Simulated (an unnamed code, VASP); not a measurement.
**CdAg: VASP beside the unnamed code**

Contents of INCAR:

```
  PREC = Accurate
  ENCUT = 520
  EDIFF = 1E-8
  ISMEAR = -1
  SIGMA = 0.05
  LREAL = False
  LASPH = True
  NELM = 60
  ALGO = Normal
  ISIF = 2
  LWAVE = False
  LCHARG = False
  GGA = PS
  LEFG = True
  NBANDS = 18
```

KPOINTS

```
regular mesh
0
Gamma
  12 12 12
```

POSCAR

```
CdAg
1.0
    3.2634000000      0.0000000000      0.0000000000
    0.0000000000      3.2634000000      0.0000000000
    0.0000000000      0.0000000000      3.3300000000
Cd Ag
1 1
Direct
    0.5000000000      0.5000000000      0.5000000000
    0.0000000000      0.0000000000      0.0000000000
```

Input for the unnamed code:

```yaml
crystal:
  lattice:
    - [3.2634, 0.0, 0.0]
    - [0.0, 3.2634, 0.0]
    - [0.0, 0.0, 3.33]
  atoms:
    - { symbol: Cd, position: [0.5, 0.5, 0.5] }
    - { symbol: Ag, position: [0.0, 0.0, 0.0] }
kpoints:
  mp_grid: { grid: [12, 12, 12] }
scf:
  occupations: { method: fermi_dirac, width: 0.05 }
hamiltonian:
  xc: pbesol
  pseudopotentials: { kind: all_electron, datasets: crystal }
output:
  forces: true
  stress: true
  eigenvalues: true
  efg: { contact_densities: true }
```

Change from the starting cell: equal xx and yy strain of -2 %.

Alike in both runs: task electric field gradients; functional PBEsol; k mesh 12 × 12 × 12; occupations fermi-dirac, width 0.05 eV; no spin polarisation.

|  | VASP | unnamed code |
| --- | --- | --- |
| version | VASP 6.6.1 | unnamed code |
| potentials or method | VASP PAW PBE potentials, release 64 (Cd, Ag), cutoff 520 eV | all-electron PAW with datasets made for the crystal, scalar-relativistic |

The unnamed code gave:

```
pressure (GPa)                                                : 2.3
traceless stress, the component that is largest in VASP (GPa) : -0.24
size of Vzz on the site where it differs most (V/Å²)          : 4.7
```

Q: Which values does VASP return?

A: Pressure (GPa): 2.7; traceless stress, the component that is largest in VASP (GPa): -0.24; size of Vzz on the site where it differs most (V/Å²): 3.9.

VASP's potentials were made for PBE, not for PBEsol. The unnamed code ran all-electron here, and VASP with PAW potentials.

Time and hardware:

|  | VASP | unnamed code |
| --- | --- | --- |
| wall time | not given | 13 s |
| run on | 1 core | 1 thread |
| processor | Intel Xeon 6975P-C (Granite Rapids) | Intel Xeon 6975P-C (Granite Rapids) |
| launch command | `mpirun -np 1 vasp_std > vasp.out` | `dft run input.yaml --threads 1 --pin off --max-ram 3072MiB --backend cpu --events-out ev --progress --plain --runs-dir out` |

Each run was timed once on a shared host, so it is rough. A time includes anything else that the run computed. The unnamed code was a development build. These times show the scale of the cost.
